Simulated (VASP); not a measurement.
# SnO2 in VASP: settings compared

Aim: see how the results for SnO2 move with the level of theory and the settings. Levels: PBE, r2SCAN. Tasks: single point.

All numbers are computed with VASP 6.6.1; they aren't measurements. Logs are shortened: lines on timing, memory, paths and dates and some standing lists are left out, and cuts for length are marked.

### 1 The cell of the first run

The cell holds a slab with vacuum, 3 atoms: a = 3.189 Å, b = 3.189 Å, c = 28.534 Å, α = 90.00°, β = 90.00°, γ = 120.00°.

### 2 Single point, PBE

File INCAR:

```
  PREC = Accurate
  ENCUT = 520
  EDIFF = 1E-7
  ISMEAR = -1
  SIGMA = 0.02
  LREAL = False
  LASPH = True
  NELM = 60
  ALGO = Normal
  ISIF = 2
  LWAVE = False
  LCHARG = False
  LDIPOL = True
  IDIPOL = 3
  DIPOL = 0.5 0.5 0.315
  GGA = PE
  NBANDS = 20
```

File KPOINTS:

```
Automatic mesh
0
Gamma
  12 12 1
```

File POSCAR:

```
SnO2
1.0
    3.1889330223      0.0000000000      0.0000000000
   -1.5944665111      2.7616970083      0.0000000000
    0.0000000000      0.0000000000     28.5336526072
Sn O
1 2
Direct
    0.0000000000      0.0000000000      0.3154170314
    0.3333333333      0.6666666667      0.3501534416
    0.6666666667      0.3333333333      0.2806806212
```

Potentials or basis: VASP PAW PBE potentials, release 64 (Sn_d, O).

Command:

```console
$ cat potpaw_PBE.64/Sn_d/POTCAR potpaw_PBE.64/O/POTCAR > POTCAR
$ mpirun -np 1 vasp_std > vasp.out
```

OUTCAR:

```text
PREC = Accurate
   ENCUT = 520
   EDIFF = 1E-7
   ISMEAR = -1
   LREAL = False
   LASPH = True
   NELM = 60
   ISIF = 2
   GGA = PE

 ion  position               nearest neighbor table
   1  0.000  0.000  0.315-   2 2.09   3 2.09   2 2.09   3 2.09   2 2.09   3 2.09
   2  0.333  0.667  0.350-   1 2.09   1 2.09   1 2.09
   3  0.667  0.333  0.281-   1 2.09   1 2.09   1 2.09

  LATTYP: Found a hexagonal cell.
 ALAT       =     3.1889330223
 C/A-ratio  =     8.9477114783

  Lattice vectors:

 A1 = (   3.1889330223,   0.0000000000,   0.0000000000)
 A2 = (  -1.5944665111,   2.7616970083,   0.0000000000)
 A3 = (   0.0000000000,   0.0000000000,  28.5336526072)

Analysis of symmetry for initial positions (statically):
=====================================================================
 Subroutine PRICEL returns:
 Original cell was already a primitive cell.

 Routine SETGRP: Setting up the symmetry group for a
 hexagonal supercell.

 Subroutine GETGRP returns: Found 12 space group operations
 (whereof  6 operations were pure point group operations)
 out of a pool of 24 trial point group operations.

The static configuration has the point symmetry C_3v.
 The point group associated with its full space group is D_3d.

Analysis of symmetry for dynamics (positions and initial velocities):
=====================================================================
 Subroutine PRICEL returns:
 Original cell was already a primitive cell.

 Routine SETGRP: Setting up the symmetry group for a
 hexagonal supercell.

 Subroutine GETGRP returns: Found 12 space group operations
 (whereof  6 operations were pure point group operations)
 out of a pool of 24 trial point group operations.

The dynamic configuration has the point symmetry C_3v.
 The point group associated with its full space group is D_3d.

 Subroutine INISYM returns: Found 12 space group operations
 (whereof  6 operations are pure point group operations),
 and found     1 'primitive' translations

----------------------------------------------------------------------------------------

                                     Primitive cell

  volume of cell :     251.2921

  direct lattice vectors                    reciprocal lattice vectors
     3.188933022  0.000000000  0.000000000     0.313584510  0.181048101  0.000000000
    -1.594466511  2.761697008  0.000000000     0.000000000  0.362096203  0.000000000
     0.000000000  0.000000000 28.533652607     0.000000000  0.000000000  0.035046337

  length of vectors
     3.188933022  3.188933022 28.533652607     0.362096203  0.362096203  0.035046337

  position of ions in fractional coordinates (direct lattice)
     0.000000000  0.000000000  0.315417031
     0.333333333  0.666666667  0.350153442
     0.666666667  0.333333333  0.280680621

  ion indices of the primitive-cell ions
   primitive index   ion index
                 1           1
                 2           2
                 3           3

----------------------------------------------------------------------------------------

 KPOINTS: Automatic mesh

Automatic generation of k-mesh.
 Grid dimensions read from file:
 generate k-points for:   12   12    1

 Generating k-lattice:

  Cartesian coordinates                     Fractional coordinates (reciprocal lattice)
     0.026132043  0.015087342  0.000000000     0.083333333  0.000000000  0.000000000
     0.000000000  0.030174684  0.000000000     0.000000000  0.083333333  0.000000000
     0.000000000  0.000000000  0.035046337     0.000000000  0.000000000  1.000000000

  Length of vectors
     0.030174684  0.030174684  0.035046337

  Shift w.r.t. Gamma in fractional coordinates (k-lattice)
     0.000000000  0.000000000  0.000000000

 Subroutine IBZKPT returns following result:
 ===========================================

 Found     19 irreducible k-points:

 Following reciprocal coordinates:
            Coordinates               Weight
  0.000000  0.000000  0.000000      1.000000
  0.083333  0.000000  0.000000      6.000000
  0.166667  0.000000  0.000000      6.000000
  0.250000  0.000000  0.000000      6.000000
  0.333333  0.000000  0.000000      6.000000
  0.416667  0.000000  0.000000      6.000000
[... 11 lines left out ...]
  0.333333  0.250000  0.000000     12.000000
  0.333333  0.333333  0.000000      2.000000
   k-points           NKPTS =     19   k-points in BZ     NKDIM =     19   number of bands    NBANDS=     20
   number of dos      NEDOS =    301   number of ions     NIONS =      3
   total plane-waves  NPLWV = 124416
   dimension x,y,z NGX =    24 NGY =   24 NGZ =  216
   dimension x,y,z NGXF=    48 NGYF=   48 NGZF=  432
   ions per type =               1   2
   NGX,Y,Z   is equivalent  to a cutoff of  12.51, 12.51, 12.58 a.u.
   NGXF,Y,Z  is equivalent  to a cutoff of  25.02, 25.02, 25.17 a.u.
 SYSTEM =  unknown system
   PREC   = accura    normal or accurate (medium, high low for compatibility)
   ISTART =      0    job   : 0-new  1-cont  2-samecut
   ICHARG =      2    charge: 1-file 2-atom 10-const
   ISPIN  =      1    spin polarized calculation?
   LNONCOLLINEAR =      F non collinear calculations
   LSORBIT =      F    spin-orbit coupling
   LASPH  =      T    aspherical Exc in radial PAW
   ENCUT  =  520.0 eV  38.22 Ry    6.18 a.u.   5.93  5.93 53.05*2*pi/ulx,y,z
   NELM   =     60;   NELMIN=  2; NELMDL= -5     # of ELM steps
   EDIFF  = 0.1E-06   stopping-criterion for ELM
   LREAL  =      F    real-space projection
   EDIFFG = 0.1E-05   stopping-criterion for IOM
   NSW    =      0    number of steps for IOM
   IBRION =     -1    ionic relax: 0-MD 1-quasi-New 2-CG
   NFREE  =      0    steps in history (QN), initial steepest desc. (CG)
   ISIF   =      2    stress and relaxation
   ISYM   =      2    0-nonsym 1-usesym 2-fastsym
   POTIM  = 0.5000    time-step for ionic-motion
   TEBEG  =    0.0;   TEEND  =   0.0 temperature during run
   PSTRESS=    0.0 pullay stress
   NELECT =      26.0000    total number of electrons
   NUPDOWN=      -1.0000    fix difference up-down
   EMIN   =  10.00;   EMAX   =-10.00  energy-range for DOS
   EFERMI =   0.00;   METHOD = LEGACY
   ISMEAR =    -1;   SIGMA  =   0.02  broadening in eV -4-tet -1-fermi 0-gaus
   EFERMI_NEDOS =   21; number of points for ismear=-14 and -15
   IALGO  =     38    algorithm
   IMIX   =      4    mixing-type and parameters
     AMIX     =   0.40;   BMIX     =  1.00
     AMIX_MAG =   1.60;   BMIX_MAG =  1.00
  volume/ion in A,a.u.               =      83.76       565.27
  Fermi-wavevector in a.u.,A,eV,Ry     =   0.768552  1.452352  8.036574  0.590672
  Thomas-Fermi vector in A             =   1.869349
   LORBIT       =      0    0 simple, 1 ext, 2 COOP (PROOUT), +10 PAW based schemes
   GGA     = PE    functional components
   LHFCALC =     F    Hartree Fock is set to
   AEXX    =    0.0000 exact exchange contribution
   IVDW    =     0    specifies the selected vdW correction
   LEPSILON=     F    determine dielectric tensor
   LRPA    =     F    only Hartree local field effects (RPA)
 non-spin polarized calculation
  energy-cutoff  :      520.00
  volume of cell :      251.29
 maximum number of plane-waves:      6815
 NGX is ok and might be reduce to    24
   NGX = 11   NGY = 11   NGZ =107

 dipolmoment           0.000000      0.000000     -0.000006 electrons x Angstroem

 number of electron      25.9999994 magnetization

 dipolmoment           0.000000      0.000000      0.000000 electrons x Angstroem

 Free energy of the ion-electron system (eV)
  ---------------------------------------------------
  ext. energy  EPLUGINS =         0.00000000
  ---------------------------------------------------
  free energy    TOTEN  =       -18.14080705 eV

  energy without entropy =      -18.14080705  energy(sigma->0) =      -18.14080705

 E-fermi :  -5.7865     XC(G=0):  -1.9890

 val. band max:       -6.3268962498   @ k =   0.2500   0.2500   0.0000
 cond. band min:      -3.4774381369   @ k =   0.0000   0.0000   0.0000
 fundamental gap:      2.8494581128
 Fermi energy:        -5.7865110232

 k-point     1 :       0.0000    0.0000    0.0000
  band No.  band energies     occupation
      1     -26.2352      2.00000
      2     -25.9361      2.00000
      3     -25.9361      2.00000
      4     -25.7141      2.00000
      5     -25.7141      2.00000
      6     -24.2772      2.00000
[... 12 lines left out ...]
     19       2.4273      0.00000
     20       2.9207      0.00000

 k-point     2 :       0.0833    0.0000    0.0000
  band No.  band energies     occupation
      1     -26.2005      2.00000
      2     -26.0023      2.00000
      3     -25.9195      2.00000
      4     -25.7318      2.00000
      5     -25.7145      2.00000
      6     -24.2339      2.00000
[... 12 lines left out ...]
     19       2.5653      0.00000
     20       3.0365      0.00000

 k-point     3 :       0.1667    0.0000    0.0000
  band No.  band energies     occupation
      1     -26.2320      2.00000
      2     -26.0584      2.00000
      3     -25.8784      2.00000
      4     -25.7611      2.00000
      5     -25.7109      2.00000
      6     -24.0953      2.00000
[... 12 lines left out ...]
     19       2.9798      0.00000
     20       3.3443      0.00000

 k-point     4 :       0.2500    0.0000    0.0000
  band No.  band energies     occupation
      1     -26.4558      2.00000
      2     -25.9487      2.00000
      3     -25.8401      2.00000
      4     -25.7807      2.00000
      5     -25.6869      2.00000
      6     -23.8559      2.00000
[... 314 lines left out ...]
 k-point    18 :       0.3333    0.2500    0.0000
  band No.  band energies     occupation
      1     -26.5996      2.00000
      2     -26.2524      2.00000
      3     -25.7925      2.00000
      4     -25.7261      2.00000
      5     -25.6749      2.00000
      6     -22.3420      2.00000
[... 12 lines left out ...]
     19       6.1574      0.00000
     20       7.0632      0.00000

 k-point    19 :       0.3333    0.3333    0.0000
  band No.  band energies     occupation
      1     -26.4449      2.00000
      2     -26.4449      2.00000
      3     -25.7400      2.00000
      4     -25.7400      2.00000
      5     -25.7147      2.00000
      6     -21.8580      2.00000
[... 12 lines left out ...]
     19       6.5930      0.00000
     20       6.5931      0.00000

------------------------ aborting loop because EDIFF is reached ----------------------------------------

 vacuum level on the upper side and lower side of the slab       (xc-potential included)        -0.008        -0.008

  FORCE on cell =-STRESS in cart. coord.  units (eV):
  Direction    XX          YY          ZZ          XY          YZ          ZX
  --------------------------------------------------------------------------------------
  -------------------------------------------------------------------------------------
  Total        2.1719298      2.1719298      1.1219136      0.0000000      0.0000000      0.0000000
  in kB       13.8476979     13.8476979      7.1530492      0.0000000      0.0000000      0.0000000
  external PRESSURE =      11.6161483 kB  Pullay stress =       0.0000000 kB

 VOLUME and BASIS-vectors are now :
 -----------------------------------------------------------------------------
  energy-cutoff  :      520.00
  volume of cell :      251.29
      direct lattice vectors                 reciprocal lattice vectors
     3.188933022  0.000000000  0.000000000     0.313584510  0.181048101  0.000000000
    -1.594466511  2.761697008  0.000000000     0.000000000  0.362096203  0.000000000
     0.000000000  0.000000000 28.533652607     0.000000000  0.000000000  0.035046337

 POSITION                                       TOTAL-FORCE (eV/Angst)
 -----------------------------------------------------------------------------------
      0.00000      0.00000      9.00000         0.000000      0.000000     -0.000000
     -0.00000      1.84113      9.99116        -0.000000      0.000000      0.593646
      1.59447      0.92057      8.00884         0.000000     -0.000000     -0.593646
 -----------------------------------------------------------------------------------
    total drift:                                0.000000     -0.000000     -0.000048

  FREE ENERGIE OF THE ION-ELECTRON SYSTEM (eV)
  ---------------------------------------------------
  free  energy   TOTEN  =       -18.1408070530 eV

  energy  without entropy=      -18.1408070530  energy(sigma->0) =      -18.14080705

 vacuum level on the upper side and lower side of the slab         1.965         1.965
```

Run time: 4.8 min. Hardware: 1 thread of Intel Xeon 8259CL, shared host; peak memory 0.38 GiB.

Results:

- Free energy: -18.1408 eV
- Largest force: 0.594 eV/Å
- Band gap on the k mesh: 2.85 eV (least direct gap 3.50 eV)

Forces on the atoms (eV/Å):
```
Sn   0.000  0.000  0.000
O    0.000  0.000  0.594
O    0.000  0.000 -0.594
```

Levels at points of the mesh, in eV from the valence-band top:
| k point | band 9 | band 10 | band 11 | band 12 | band 13 | band 14 | band 15 | band 16 | band 17 | band 18 |
| --- | --- | --- | --- | --- | --- | --- | --- | --- | --- | --- |
| (0.00, 0.00, 0.00) | -1.23 | -1.23 | -0.74 | -0.74 | -0.65 | 2.85 | 5.97 | 8.09 | 8.10 | 8.42 |
| (0.50, 0.00, 0.00) | -4.27 | -3.01 | -1.18 | -0.36 | -0.13 | 5.77 | 7.66 | 10.65 | 11.58 | 12.47 |

Caveat: spin-orbit coupling is left out, which moves the levels of the heavy elements.

### 3 Single point, PBE (strain +1.0%)

File INCAR:

```
ALGO = Normal
DIPOL = 0.5 0.5 0.315
EDIFF = 1E-7
ENCUT = 520
GGA = PE
IDIPOL = 3
ISIF = 2
ISMEAR = -1
LASPH = T
LCHARG = F
LDIPOL = T
LREAL = F
LWAVE = F
NBANDS = 20
NELM = 100
PREC = Accurate
SIGMA = 0.02
```

File KPOINTS:

```
k-points
0
Gamma
  12 12 1
```

File POSCAR:

```
SnO2
1.0
    3.2208223525      0.0000000000      0.0000000000
   -1.6104111762      2.7893139784      0.0000000000
    0.0000000000      0.0000000000     28.5336526072
Sn O
1 2
Direct
    0.0000000000      0.0000000000      0.3154170314
    0.3333333333      0.6666666667      0.3496468758
    0.6666666667      0.3333333333      0.2811871870
```

Potentials or basis: VASP PAW PBE potentials, release 64 (Sn_d, O).

Command:

```console
$ cat potpaw_PBE.64/Sn_d/POTCAR potpaw_PBE.64/O/POTCAR > POTCAR
$ mpirun -np 1 vasp_std > vasp.out
```

Wall time 5 min (1 thread of Intel Xeon 8259CL, shared host); peak memory 0.38 GiB.

The run converged. Its results:

- Free energy: -18.1585 eV
- Largest force: 0.570 eV/Å
- Band gap on the k mesh: 2.67 eV (least direct gap 3.32 eV)

Forces in eV/Å, atoms in the order of the input:
```
Sn   0.000  0.000  0.000
O    0.000  0.000  0.570
O    0.000  0.000 -0.570
```

Levels at points of the mesh, in eV from the valence-band top:
```csv
k point,band 10,band 11,band 12,band 13,band 14,band 15,band 16,band 17
"(0.00, 0.00, 0.00)",-1.27,-0.81,-0.81,-0.65,2.67,5.85,7.98,8.00
"(0.50, 0.00, 0.00)",-3.06,-1.12,-0.39,-0.15,5.60,7.54,10.42,11.36
```

Caveat: the cell differs from its parent crystal (strain +1.0%); spin-orbit coupling is left out, which moves the levels of the heavy elements.

### 4 Single point, r2SCAN (strain -5.0%)

File POSCAR:

```
SnO2
1.0
    3.0294863712      0.0000000000      0.0000000000
   -1.5147431856      2.6236121579      0.0000000000
    0.0000000000      0.0000000000     28.5336526072
Sn O
1 2
Direct
    0.0000000000      0.0000000000      0.3154170314
    0.3333333333      0.6666666667      0.3528020533
    0.6666666667      0.3333333333      0.2780320095
```

File INCAR.step1:

```
SYSTEM = SnO2
ALGO     = Normal         ! electronic algorithm
DIPOL    = 0.5 0.5 0.315
EDIFF    = 1E-4           ! SCF threshold, eV
ENCUT    = 520            ! plane-wave cutoff, eV
GGA      = PE             ! functional
IDIPOL   = 3            
ISMEAR   = 0              ! smearing method
LASPH    = .TRUE.         ! aspherical terms in the spheres
LCHARG   = .FALSE.        ! write CHGCAR
LDIPOL   = .TRUE.       
LREAL    = .FALSE.        ! projectors in reciprocal space
LWAVE    = .TRUE.         ! write WAVECAR
NBANDS   = 20             ! bands
NELM     = 100            ! most SCF steps
PREC     = Accurate       ! precision mode
SIGMA    = 0.01           ! smearing width, eV
```

File INCAR.step2:

```
SYSTEM = SnO2
ALGO     = Normal         ! electronic algorithm
DIPOL    = 0.5 0.5 0.315
EDIFF    = 1E-7           ! SCF threshold, eV
ENCUT    = 520            ! plane-wave cutoff, eV
IDIPOL   = 3            
ISIF     = 2              ! what is computed and relaxed
ISMEAR   = 0              ! smearing method
ISTART   = 1            
LASPH    = .TRUE.         ! aspherical terms in the spheres
LCHARG   = .TRUE.         ! write CHGCAR
LDIPOL   = .TRUE.       
LELF     = .TRUE.         ! ELF
LMIXTAU  = .TRUE.       
LREAL    = .FALSE.        ! projectors in reciprocal space
LVACPOTAV= .TRUE.       
LVHAR    = .TRUE.       
LWAVE    = .FALSE.        ! write WAVECAR
METAGGA  = R2SCAN         ! meta-GGA
NBANDS   = 20             ! bands
NELM     = 100            ! most SCF steps
PREC     = Accurate       ! precision mode
SIGMA    = 0.01           ! smearing width, eV
```

File KPOINTS:

```
k-points
0
G
  12 12 1
  0 0 0
```

Command:

```console
$ cat potpaw_PBE.64/Sn_d/POTCAR potpaw_PBE.64/O/POTCAR > POTCAR
$ cp INCAR.step1 INCAR
$ mpirun -np 1 vasp_std > vasp.out
$ cp INCAR.step2 INCAR
$ mpirun -np 1 vasp_std > vasp.out
```

It took 18 min on 1 thread of Intel Xeon 8259CL, shared host; peak memory 0.42 GiB.

It converged, with:

* Free energy: -41.2609 eV
* Largest force: 0.118 eV/Å
* Band gap on the k mesh: 4.36 eV (least direct gap 4.64 eV)
* Ionisation potential of the upper face: 9.26 eV

Forces in eV/Å, atoms in the order of the input:
```
Sn   0.000  0.000  0.000
O    0.000  0.000  0.118
O    0.000  0.000 -0.118
```

Levels at points of the mesh, in eV from the valence-band top:
| k point | band 11 | band 12 | band 13 | band 14 | band 15 | band 16 |
| --- | --- | --- | --- | --- | --- | --- |
| (0.00, 0.00, 0.00) | -0.71 | -0.28 | -0.28 | 4.36 | 7.44 | 9.28 |
| (0.50, 0.00, 0.00) | -1.51 | -0.17 | -0.07 | 7.40 | 8.82 | 12.99 |

Caveat: the cell differs from its parent crystal (strain -5.0%); the PAW data sets were made with another functional, which shifts forces and pressure a little; spin-orbit coupling is left out, which moves the levels of the heavy elements.

### 5 Summary

| level | cell | smearing | gap on the mesh (eV) | largest force (eV/Å) |
| --- | --- | --- | --- | --- |
| PBE | a = 3.189, b = 3.189, c = 28.534 Å, angles 90.0, 90.0, 120.0°, 3 atoms, atomic positions A | fermi-dirac 0.02 eV | 2.85 | 0.59 |
| PBE | a = 3.221, b = 3.221, c = 28.534 Å, angles 90.0, 90.0, 120.0°, 3 atoms, atomic positions B | fermi-dirac 0.02 eV | 2.67 | 0.57 |
| r2SCAN | a = 3.029, b = 3.029, c = 28.534 Å, angles 90.0, 90.0, 120.0°, 3 atoms, atomic positions C | gaussian 0.01 eV | 4.36 | 0.12 |

Alike in all rows: task single point; potentials or basis VASP PAW PBE potentials, release 64 (Sn_d, O); no spin polarisation; k mesh 12 × 12 × 1; cutoff (eV) 520.

Caveats: spin-orbit coupling is left out, which moves the levels of the heavy elements; the PAW data sets were made with another functional, which shifts forces and pressure a little (at least some runs).

Total energies depend on the potentials used, so only differences within one code and one set of settings carry meaning.
